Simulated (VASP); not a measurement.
# MgO (P6_3/mmc) in VASP: notebook

Runs on MgO. Level: LDA. Tasks: single point, relaxation of cell and atoms.

All numbers are computed with VASP 6.6.1; they aren't measurements. Logs are shortened: lines on timing, memory, paths and dates and some standing lists are left out, and cuts for length are marked.

## 1. The cell of the first run

The structure is hexagonal, space group P6_3/mmc (No. 194). Conventional cell: a = 3.427 Å, b = 3.427 Å, c = 4.113 Å, α = 90.00°, β = 90.00°, γ = 120.00°. Mg (site symmetry -6m2) has 5 O at 1.98 to 2.06 Å within 2.6 Å. Within 2.6 Å of O (site symmetry -6m2) lie 5 Mg at 1.98 to 2.06 Å.

## 2. Single point, LDA

INCAR reads:

```
ALGO = Normal ; EDIFF = 1E-6
ENCUT = 600 ; GGA_COMPAT = F
ISIF = 2 ; ISMEAR = 0
LASPH = T ; LCHARG = T
LELF = T ; LREAL = F
LVHAR = T ; LWAVE = F
NBANDS = 16 ; NELM = 120
PREC = Accurate ; SIGMA = 0.01
```

KPOINTS reads:

```
k-points
0
Gamma
  12 12 6
```

POSCAR reads:

```
MgO
1.0
    3.4265760577      0.0000000000      0.0000000000
   -1.7132880288      2.9675019139      0.0000000000
    0.0000000000      0.0000000000      4.1125883338
Mg O
2 2
Direct
    0.6666666667      0.3333333333      0.7500000000
    0.3333333333      0.6666666667      0.2500000000
    0.6666666667      0.3333333333      0.2500000000
    0.3333333333      0.6666666667      0.7500000000
```

Potentials or basis: VASP PAW LDA potentials, release 64 (Mg, O).

Launch:

```console
cat potpaw_LDA.64/Mg/POTCAR potpaw_LDA.64/O/POTCAR > POTCAR
mpirun -np 1 vasp_std > vasp.out
```

OUTCAR:

```text
EDIFF = 1E-6
   ENCUT = 600
   ISIF = 2
   ISMEAR = 0
   LASPH = T
   LREAL = F
   NELM = 120
   PREC = Accurate

 ion  position               nearest neighbor table
   1  0.667  0.333  0.750-   4 1.98   4 1.98   4 1.98   3 2.06   3 2.06   2 2.85   2 2.85   2 2.85
                             2 2.85   2 2.85   2 2.85
   2  0.333  0.667  0.250-   3 1.98   3 1.98   3 1.98   4 2.06   4 2.06   1 2.85   1 2.85   1 2.85
                             1 2.85   1 2.85   1 2.85
   3  0.667  0.333  0.250-   2 1.98   2 1.98   2 1.98   1 2.06   1 2.06
   4  0.333  0.667  0.750-   1 1.98   1 1.98   1 1.98   2 2.06   2 2.06

  LATTYP: Found a hexagonal cell.
 ALAT       =     3.4265760577
 C/A-ratio  =     1.2002034289

  Lattice vectors:

 A1 = (   3.4265760577,   0.0000000000,   0.0000000000)
 A2 = (  -1.7132880288,   2.9675019139,   0.0000000000)
 A3 = (   0.0000000000,   0.0000000000,   4.1125883338)

Analysis of symmetry for initial positions (statically):
=====================================================================
 Subroutine PRICEL returns:
 Original cell was already a primitive cell.

 Routine SETGRP: Setting up the symmetry group for a
 hexagonal supercell.

 Subroutine GETGRP returns: Found 24 space group operations
 (whereof 12 operations were pure point group operations)
 out of a pool of 24 trial point group operations.

The static configuration has the point symmetry D_3d.
 The point group associated with its full space group is D_6h.

Analysis of symmetry for dynamics (positions and initial velocities):
=====================================================================
 Subroutine PRICEL returns:
 Original cell was already a primitive cell.

 Routine SETGRP: Setting up the symmetry group for a
 hexagonal supercell.

 Subroutine GETGRP returns: Found 24 space group operations
 (whereof 12 operations were pure point group operations)
 out of a pool of 24 trial point group operations.

The dynamic configuration has the point symmetry D_3d.
 The point group associated with its full space group is D_6h.

 Subroutine INISYM returns: Found 24 space group operations
 (whereof 12 operations are pure point group operations),
 and found     1 'primitive' translations

----------------------------------------------------------------------------------------

                                     Primitive cell

  volume of cell :      41.8183
[... 94 lines left out ...]
   LREAL  =      F    real-space projection
   EDIFFG = 0.1E-04   stopping-criterion for IOM
   NSW    =      0    number of steps for IOM
   IBRION =     -1    ionic relax: 0-MD 1-quasi-New 2-CG
   NFREE  =      0    steps in history (QN), initial steepest desc. (CG)
   ISIF   =      2    stress and relaxation
   ISYM   =      2    0-nonsym 1-usesym 2-fastsym
   POTIM  = 0.5000    time-step for ionic-motion
   TEBEG  =    0.0;   TEEND  =   0.0 temperature during run
   PSTRESS=    0.0 pullay stress
   NELECT =      16.0000    total number of electrons
   NUPDOWN=      -1.0000    fix difference up-down
   EMIN   =  10.00;   EMAX   =-10.00  energy-range for DOS
   EFERMI =   0.00;   METHOD = LEGACY
   ISMEAR =     0;   SIGMA  =   0.01  broadening in eV -4-tet -1-fermi 0-gaus
   EFERMI_NEDOS =   21; number of points for ismear=-14 and -15
   IALGO  =     38    algorithm
   IMIX   =      4    mixing-type and parameters
     AMIX     =   0.40;   BMIX     =  1.00
     AMIX_MAG =   1.60;   BMIX_MAG =  1.00
  volume/ion in A,a.u.               =      10.45        70.55
  Fermi-wavevector in a.u.,A,eV,Ry     =   1.188482  2.245905 19.218087  1.412490
  Thomas-Fermi vector in A             =   2.324611
   LORBIT       =      0    0 simple, 1 ext, 2 COOP (PROOUT), +10 PAW based schemes
   GGA     = CA    functional components
   LHFCALC =     F    Hartree Fock is set to
   AEXX    =    0.0000 exact exchange contribution
   IVDW    =     0    specifies the selected vdW correction
   LEPSILON=     F    determine dielectric tensor
   LRPA    =     F    only Hartree local field effects (RPA)
 non-spin polarized calculation
 Gauss-broadening in eV      SIGMA  =   0.01
  energy-cutoff  :      600.00
  volume of cell :       41.82
 maximum number of plane-waves:      1425
 NGX is ok and might be reduce to    28

 number of electron      16.0000000 magnetization

 Free energy of the ion-electron system (eV)
  ---------------------------------------------------
  ext. energy  EPLUGINS =         0.00000000
  ---------------------------------------------------
  free energy    TOTEN  =       -26.53370231 eV

  energy without entropy =      -26.53370231  energy(sigma->0) =      -26.53370231

 E-fermi :   2.1752     XC(G=0): -10.8313

 val. band max:        2.0271242153   @ k =   0.0000   0.0000   0.0000
 cond. band min:       5.6207030644   @ k =   0.0000   0.0000   0.0000
 fundamental gap:      3.5935788491
 Fermi energy:         2.1751626625

 k-point     1 :       0.0000    0.0000    0.0000
  band No.  band energies     occupation
      1     -14.8705      2.00000
      2     -13.2601      2.00000
      3      -1.8716      2.00000
      4       0.1647      2.00000
      5       0.1647      2.00000
      6       1.1427      2.00000
[... 433 lines left out ...]
      3      -1.7104      2.00000
      4      -0.8166      2.00000
      5      -0.2531      2.00000
      6      -0.0363      2.00000
[... 8 lines left out ...]
     15      16.4200      0.00000
     16      16.7641      0.00000

 [... further k-points ...]

------------------------ aborting loop because EDIFF is reached ----------------------------------------

  FORCE on cell =-STRESS in cart. coord.  units (eV):
  Direction    XX          YY          ZZ          XY          YZ          ZX
  --------------------------------------------------------------------------------------
  -------------------------------------------------------------------------------------
  Total        0.2623208      0.2623208      0.2842079      0.0000000      0.0000000      0.0000000
  in kB       10.0502477     10.0502477     10.8888030      0.0000000      0.0000000      0.0000000
  external PRESSURE =      10.3297661 kB  Pullay stress =       0.0000000 kB

 VOLUME and BASIS-vectors are now :
 -----------------------------------------------------------------------------
  energy-cutoff  :      600.00
  volume of cell :       41.82
      direct lattice vectors                 reciprocal lattice vectors
     3.426576058  0.000000000  0.000000000     0.291836511  0.168491888  0.000000000
    -1.713288029  2.967501914  0.000000000     0.000000000  0.336983776  0.000000000
     0.000000000  0.000000000  4.112588334     0.000000000  0.000000000  0.243155871

 POSITION                                       TOTAL-FORCE (eV/Angst)
 -----------------------------------------------------------------------------------
      1.71329      0.98917      3.08444        -0.000000      0.000000      0.000000
     -0.00000      1.97833      1.02815         0.000000     -0.000000      0.000000
      1.71329      0.98917      1.02815         0.000000      0.000000      0.000000
     -0.00000      1.97833      3.08444        -0.000000      0.000000     -0.000000
 -----------------------------------------------------------------------------------
    total drift:                               -0.000000      0.000000     -0.000000

  FREE ENERGIE OF THE ION-ELECTRON SYSTEM (eV)
  ---------------------------------------------------
  free  energy   TOTEN  =       -26.5337023136 eV

  energy  without entropy=      -26.5337023136  energy(sigma->0) =      -26.53370231
```

stdout:

```text
POSCAR found type information on POSCAR MgO
 POSCAR found :  2 types and       4 ions
 scaLAPACK will be used
 LDA part: xc-table for (Slater(with rela. corr.)+CA(PZ))
 , standard interpolation
 POSCAR, INCAR and KPOINTS ok, starting setup
 FFT: planning ... GRIDC
 FFT: planning ... GRID_SOFT
 FFT: planning ... GRID
 WAVECAR not read
 entering main loop
```

It took 82 s on 1 thread of Intel Xeon 8259CL, shared host; peak memory 0.19 GiB.

Results:

```yaml
Free_energy: -26.5337 eV
Pressure: 1.0 GPa
Band_gap_on_the_k_mesh: 3.59 eV
```

A k mesh can miss the band edges.

## 3. Single point, LDA

INCAR reads:

```
SYSTEM = MgO
PREC = Accurate
ENCUT = 600
EDIFF = 1E-6
ISMEAR = 0
SIGMA = 0.01
LREAL = .False.
LASPH = .True.
NELM = 120
ALGO = Normal
ISIF = 2
LWAVE = .False.
LCHARG = .False.
NBANDS = 16
GGA_COMPAT = .False.
```

KPOINTS reads:

```
regular mesh
0
Gamma
  12 12 6
  0 0 0
```

POSCAR is that of step 2.

Potentials or basis: VASP PAW LDA potentials, release 64 (Mg, O).

Launch:

```console
cat potpaw_LDA.64/Mg/POTCAR potpaw_LDA.64/O/POTCAR > POTCAR
mpirun -np 1 vasp_std > vasp.out
```

Run time: 77 s. Hardware: 1 thread of Intel Xeon 8259CL, shared host; peak memory 0.19 GiB.

Results (log left out):

```
Free energy            : -26.5337 eV
Pressure               : 1.0 GPa
Band gap on the k mesh : 3.59 eV
```

Stress tensor (GPa, compression positive):
```
1.01 0.00 0.00
0.00 1.01 0.00
0.00 0.00 1.09
```

Levels at points of the mesh, in eV from the valence-band top:
```
           k point  band 5  band 6  band 7  band 8  band 9  band 10  band 11  band 12
(0.00, 0.00, 0.00)   -1.86   -0.88   -0.88    0.00    3.59     9.65    12.46    12.61
(0.50, 0.00, 0.00)   -2.50   -2.08   -1.41   -0.56    6.96     9.44     9.79    12.45
(0.00, 0.00, 0.50)   -1.40   -1.40   -1.40   -1.40    6.61     6.61    12.97    12.97
(0.50, 0.00, 0.50)   -1.65   -1.65   -0.91   -0.91    7.32     7.32    12.34    12.34
```

## 4. Relaxation of cell and atoms, LDA

This run uses another cell than the first one, of 10.67 Å³/atom.

INCAR reads:

```
SYSTEM = MgO
PREC = Accurate
ENCUT = 600
EDIFF = 1E-7
ISMEAR = 0
SIGMA = 0.01
LREAL = .False.
LASPH = .True.
NELM = 120
ALGO = Normal
ISIF = 3
LWAVE = .False.
LCHARG = .False.
IBRION = 2
NSW = 80
EDIFFG = -0.001
GGA_COMPAT = .False.
NELMIN = 4
```

KPOINTS reads:

```
Automatic mesh
0
Gamma
  6 6 6
  0 0 0
```

POSCAR reads:

```
MgO
1.0
    3.4510613202      0.0000000000      0.0000000000
   -1.7255306601      2.9887067733      0.0000000000
    0.0000000000      0.0000000000      4.1376971202
Mg O
2 2
Direct
    0.6666666667      0.3333333333      0.7500000000
    0.3333333333      0.6666666667      0.2500000000
    0.6666666667      0.3333333333      0.2500000000
    0.3333333333      0.6666666667      0.7500000000
```

Launch:

```console
cat potpaw_LDA.64/Mg/POTCAR potpaw_LDA.64/O/POTCAR > POTCAR
mpirun -np 1 vasp_std > vasp.out
```

It took 1.8 min on 1 thread of Intel Xeon 8259CL, shared host; peak memory 0.16 GiB.

The run converged. Its results:

```
Free energy                           : -26.5366 eV
Relaxed volume                        : 10.53 Å³/atom
Relaxed cell                          : a = 3.434 Å, b = 3.434 Å, c = 4.122 Å, α = 90.00°, β = 90.00°, γ = 120.00°
Space group after relaxing (to 0.1 Å) : P6_3/mmc (No. 194)
Energy gained by relaxing             : 0.9 meV/atom
Ionic steps                           : 8
Pressure after relaxing               : 0.0 GPa
Band gap on the k mesh                : 3.56 eV
```

Step by step:
```tsv
step	energy change (eV)	largest force (eV/Å)	pressure (GPa)	volume (Å³)
1	0.0000	0.0000	-1.97	42.68
2	-0.0030	0.0000	0.83	41.87
3	-0.0036	0.0000	0.00	42.10
4	-0.0036	0.0000	0.04	42.09
5	-0.0036	0.0000	0.04	42.09
6	-0.0036	0.0000	0.04	42.09
7	-0.0036	0.0000	-0.01	42.11
8	-0.0036	0.0000	-0.01	42.10
```

Final structure:
```
Mg O
1.0
     3.43408    0.00000    0.00000
    -1.71704    2.97400    0.00000
     0.00000    0.00000    4.12229
Mg O
2 2
Direct
  0.66667 0.33333 0.75000
  0.33333 0.66667 0.25000
  0.66667 0.33333 0.25000
  0.33333 0.66667 0.75000
```

Levels at points of the mesh, in eV from the valence-band top:
```tsv
k point	band 6	band 7	band 8	band 9	band 10	band 11
(0.00, 0.00, 0.00)	-0.88	-0.88	0.00	3.56	9.59	12.40
(0.50, 0.00, 0.00)	-2.07	-1.40	-0.56	6.95	9.37	9.77
(0.00, 0.00, 0.50)	-1.38	-1.38	-1.38	6.57	6.57	12.92
(0.50, 0.00, 0.50)	-1.64	-0.90	-0.90	7.30	7.30	12.26
```

## 5. Relaxation of cell and atoms, LDA, target pressure 3 GPa, at which the enthalpy is minimised

This run uses another cell than the first one, of 10.67 Å³/atom.

INCAR reads:

```
SYSTEM = MgO
PREC = Accurate ; ENCUT = 600
EDIFF = 1E-7 ; ISMEAR = 0
SIGMA = 0.01 ; LREAL = .False.
LASPH = .True. ; NELM = 120
ALGO = Normal ; ISIF = 3
LWAVE = .False. ; LCHARG = .False.
GGA = CA ; IBRION = 2
NSW = 80 ; EDIFFG = -0.001
PSTRESS = 30.0 ; GGA_COMPAT = .False.
NELMIN = 4
```

KPOINTS is that of step 4.

POSCAR reads:

```
MgO
1.0
    3.4510250561      0.0000000000      0.0000000000
   -1.7255125280      2.9886753677      0.0000000000
    0.0000000000      0.0000000000      4.1376586438
Mg O
2 2
Direct
    0.6666666667      0.3333333333      0.7500000000
    0.3333333333      0.6666666667      0.2500000000
    0.6666666667      0.3333333333      0.2500000000
    0.3333333333      0.6666666667      0.7500000000
```

Launch:

```console
cat potpaw_LDA.64/Mg/POTCAR potpaw_LDA.64/O/POTCAR > POTCAR
mpirun -np 1 vasp_std > vasp.out
```

It took 1.8 min on 1 thread of Intel Xeon 8259CL, shared host; peak memory 0.16 GiB.

The run converged. Its results:

| Quantity | Value |
| --- | --- |
| Free energy | -26.5292 eV |
| Relaxed volume | 10.32 Å³/atom |
| Relaxed cell | a = 3.411 Å, b = 3.411 Å, c = 4.098 Å, α = 90.00°, β = 90.00°, γ = 120.00° |
| Space group after relaxing (to 0.1 Å) | P6_3/mmc (No. 194) |
| Energy change on relaxing (the run minimises the enthalpy) | +1.0 meV/atom |
| Ionic steps | 7 |
| Pressure after relaxing | 3.0 GPa |
| Band gap on the k mesh | 3.66 eV |

The path:
| step | energy change (eV) | largest force (eV/Å) | pressure (GPa) | volume (Å³) |
| --- | --- | --- | --- | --- |
| 1 | 0.0000 | 0.0000 | -1.97 | 42.68 |
| 2 | 0.0207 | 0.0000 | 5.58 | 40.67 |
| 3 | 0.0038 | 0.0000 | 3.00 | 41.30 |
| 4 | 0.0044 | 0.0000 | 3.11 | 41.27 |
| 5 | 0.0036 | 0.0000 | 2.95 | 41.31 |
| 6 | 0.0035 | 0.0000 | 2.94 | 41.31 |
| 7 | 0.0039 | 0.0000 | 3.01 | 41.29 |

Final structure:
```yaml
crystal:
  lattice:
    - [3.41121, 0.00000, 0.00000]
    - [-1.70560, 2.95419, 0.00000]
    - [0.00000, 0.00000, 4.09760]
  atoms:
    - { symbol: Mg, position: [0.66667, 0.33333, 0.75000] }
    - { symbol: Mg, position: [0.33333, 0.66667, 0.25000] }
    - { symbol: O, position: [0.66667, 0.33333, 0.25000] }
    - { symbol: O, position: [0.33333, 0.66667, 0.75000] }
```

Levels at points of the mesh, in eV from the valence-band top:
| k point | band 5 | band 6 | band 7 | band 8 | band 9 | band 10 | band 11 | band 12 |
| --- | --- | --- | --- | --- | --- | --- | --- | --- |
| (0.00, 0.00, 0.00) | -1.89 | -0.90 | -0.90 | 0.00 | 3.66 | 9.75 | 12.55 | 12.70 |
| (0.50, 0.00, 0.00) | -2.54 | -2.11 | -1.43 | -0.57 | 7.00 | 9.57 | 9.82 | 12.61 |
| (0.00, 0.00, 0.50) | -1.42 | -1.42 | -1.42 | -1.42 | 6.68 | 6.68 | 13.06 | 13.06 |
| (0.50, 0.00, 0.50) | -1.68 | -1.68 | -0.93 | -0.93 | 7.37 | 7.37 | 12.49 | 12.49 |

Caveat: the cell is relaxed towards a set pressure, so the run minimises the enthalpy, not the energy.

## 6. Summary

| task | cell | k mesh | gap on the mesh (eV) | pressure (GPa) |
| --- | --- | --- | --- | --- |
| single point | a = 3.427, b = 3.427, c = 4.113 Å, angles 90.0, 90.0, 120.0°, 4 atoms | 12 × 12 × 6 | 3.59 | 1.0 |
| relaxation of cell and atoms | relaxed from a = 3.451, b = 3.451, c = 4.138 Å, angles 90.0, 90.0, 120.0°, 4 atoms | 6 × 6 × 6 | 3.56 | 0.0 |
| relaxation of cell and atoms | relaxed to 3 GPa from a = 3.451, b = 3.451, c = 4.138 Å, angles 90.0, 90.0, 120.0°, 4 atoms | 6 × 6 × 6 | 3.66 | 3.0 |

Alike in all rows: level LDA; potentials or basis VASP PAW LDA potentials, release 64 (Mg, O); no spin polarisation; cutoff (eV) 600; smearing gaussian 0.01 eV.

Caveats: the cell is relaxed towards a set pressure, so the run minimises the enthalpy, not the energy (at least some runs).

Absolute energies hang on the potentials; compare differences alone.
